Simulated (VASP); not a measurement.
Zn, 2 atoms in the cell. The structure is hexagonal, space group P6_3/mmc (No. 194). The conventional cell has a = 2.609 Å, b = 2.609 Å, c = 4.800 Å, α = 90.00°, β = 90.00°, γ = 120.00°. Within 3.4 Å of Zn (site symmetry -6m2) lie 12 Zn at 2.61 to 2.83 Å. 

* Program: VASP 6.6.1
* Task: single point
* Functional: PBEsol
* Potentials or basis: VASP PAW PBE potentials, release 64 (Zn)
* Cutoff: 500 eV
* k mesh: 13 × 13 × 7
* Occupations: fermi-dirac, width 0.1 eV
* Spin: no spin polarisation
* Dipole correction: no
* Further INCAR settings: ALGO = Normal; EDIFF = 1e-06; NBANDS = 19

Potentials or basis: VASP PAW PBE potentials, release 64 (Zn).

The run is started by

```bash
$ cat potpaw_PBE.64/Zn/POTCAR > POTCAR
$ mpirun -np 1 vasp_std > vasp.out
```

Hardware: 1 thread of Intel(R) Xeon(R) Processor (Emerald Rapids), with other jobs on the host.

Estimate the wall time of this run.

It took 43 s on 1 thread of Intel(R) Xeon(R) Processor (Emerald Rapids), on a shared host, peak memory 0.16 GiB. Counts: scf iterations 11, k points 84.
